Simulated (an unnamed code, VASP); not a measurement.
Zr4ScO: VASP beside the unnamed code

```xyz
6
Lattice="3.0477 0.0000 0.0000 0.0000 3.0477 0.0000 0.0000 0.0000 10.6592" Properties=species:S:1:pos:R:3 pbc="T T T"
Zr    1.5239    1.5239    1.8157
Zr    0.0000    0.0000    6.9562
Zr    0.0000    0.0000    3.7029
Zr    1.5239    1.5239    8.8435
Sc    0.0000    0.0000    0.0000
O     1.5239    1.5239    5.3296
```

Change from the starting cell: species swapped into the Hf4AgPd type (P4/mmm, No. 123).

Alike in both runs: task single point; functional PBE; k mesh 6 × 6 × 2; occupations gaussian, width 0.1 eV; no spin polarisation.

```csv
,VASP,unnamed code
version,VASP 6.6.1,unnamed code
potentials or method,"VASP PAW PBE potentials, release 64 (Zr_sv, Sc_sv, O)","scalar-relativistic, plane waves, PAW"
plane-wave cutoff (eV),600,420
valence electrons in the cell,65,65
```

|  | VASP | unnamed code | unnamed code less VASP |
| --- | --- | --- | --- |
| gap on the k mesh at the Fermi level (eV) | none | none | - |
| pressure (GPa) | 24.0 | 23.9 | -0.12 |
| traceless stress, the component that is largest in VASP (GPa) | 6.06 | 6.05 | -0.011 |
| rms of the force components (eV/Å) | 1.194 | 1.195 | +0.0016 |

Atom by atom the forces differ by 0.005 eV/Å (rms over components). A gap of «none» marks a metal or a gap that the smearing closes.

How long it took:

|  | VASP | unnamed code |
| --- | --- | --- |
| wall time | not given | 3.4 s |
| run on | 1 core | 1 thread |
| processor | Intel Xeon 6975P-C (Granite Rapids) | Intel Xeon 6975P-C (Granite Rapids) |
| launch command | `mpirun -np 1 vasp_std > vasp.out` | `dft run input.yaml --threads 1 --pin off --max-ram 2560MiB --backend cpu --events-out ev --progress --plain --runs-dir out` |

Each time is that of a single run on a host shared with other jobs, which can slow it. A time includes anything else that the run computed. The unnamed code was a development build.
